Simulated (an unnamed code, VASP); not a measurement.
One calculation of MgO2, two programs

```
Mg O
1.0
     1.58382    0.91442    3.45737
    -1.58382    0.91442    3.45737
     0.00000   -1.82884    3.45737
Mg O
1 2
Direct
  0.00000 0.00000 0.00000
  0.42914 0.42914 0.42914
  0.57086 0.57086 0.57086
```

Alike in both runs: task single point; functional PBEsol; k mesh 12 × 12 × 12; occupations gaussian, width 0.02 eV; no spin polarisation.

```csv
,VASP,unnamed code
version,VASP 6.6.1,unnamed code
potentials or method,"VASP PAW PBE potentials, release 64 (Mg, O)","scalar-relativistic, plane waves, PAW"
plane-wave cutoff (eV),520,420
valence electrons in the cell,14,22
```

VASP gave:

* gap on the k mesh at the Fermi level (eV): 2.45
* least direct gap on the mesh (eV): 2.45
* pressure (GPa): -0.1
* traceless stress, the component that is largest in VASP (GPa): 1.19
* rms of the force components (eV/Å): 0.097

Problem. What did the unnamed code give for the same quantities?

Solution. gap on the k mesh at the Fermi level (eV): 2.48; least direct gap on the mesh (eV): 2.48; pressure (GPa): 0.0; traceless stress, the component that is largest in VASP (GPa): 0.00; rms of the force components (eV/Å): 0.000.

VASP's potentials were made for PBE, not for PBEsol. Atom by atom the forces differ by 0.097 eV/Å (rms over components). VASP's potentials hold 14 valence electrons a cell and the unnamed code's 22, so a difference there can come from the potentials and not from the codes.

Cost of the runs:

|  | VASP | unnamed code |
| --- | --- | --- |
| wall time | not given | 37 s |
| run on | 1 core | 1 thread |
| processor | Intel Xeon Platinum 8259CL (Skylake/Cascade Lake) | Arm Neoverse V2 |
| launch command | `mpirun -np 1 vasp_std > vasp.out` | `dft run input.yaml --threads 1 --pin off --max-ram 2560MiB --backend cpu --events-out ev --progress --plain --runs-dir out` |

Each run was timed once on a host shared with other jobs, which can slow it. A run may also have computed things that aren't shown. The unnamed code was a development build.
